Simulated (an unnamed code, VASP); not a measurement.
Nb2SnSe in VASP and in the unnamed code

```
Nb Sn Se
1.0
     1.88459    1.08807    6.71569
    -1.88459    1.08807    6.71569
     0.00000   -2.17614    6.71569
Nb Sn Se
2 1 1
Direct
  0.73019 0.73019 0.73019
  0.26981 0.26981 0.26981
  0.50000 0.50000 0.50000
  0.00000 0.00000 0.00000
```

Change from the starting cell: species swapped into the NaEuS2 type (R-3m, No. 166).

Alike in both runs: functional PBE; k mesh 4 × 4 × 4; occupations gaussian, width 0.15 eV; no spin polarisation.

The unnamed code relaxed the structure, and its values are those at the end. VASP's run is a single point on that final structure, the one shown.

|  | VASP | unnamed code |
| --- | --- | --- |
| version | VASP 6.6.1 | unnamed code |
| potentials or method | VASP PAW PBE potentials, release 64 (Nb_sv, Sn_d, Se) | scalar-relativistic, plane waves, PAW |
| plane-wave cutoff (eV) | 500 | 420 |
| valence electrons in the cell | 46 | 56 |

|  | VASP | unnamed code | unnamed code less VASP |
| --- | --- | --- | --- |
| gap on the k mesh at the Fermi level (eV) | none | none | - |
| pressure (GPa) | -0.1 | 0.0 | +0.10 |

A gap of «none» marks a metal or a gap that the smearing closes. The functional is the same, so the differences come from potentials, cutoffs and numerics. VASP's potentials hold 46 valence electrons a cell and the unnamed code's 56, so a difference there can come from the potentials and not from the codes.

The k mesh is coarse, so the values compare programs but aren't converged.

Time and hardware:

- unnamed code: 46 s of wall time on 1 thread of an Intel Xeon at 2.5 GHz (Skylake/Cascade Lake), started by `dft run input.yaml --threads 1 --pin off --max-ram 2560MiB --backend cpu --events-out ev --progress --plain --runs-dir out`.

Each time is that of a single run on a host shared with other jobs, which can slow it. The unnamed code's time covers its whole relaxation, of 9 steps. The unnamed code was a development build. These times show the scale of the cost.
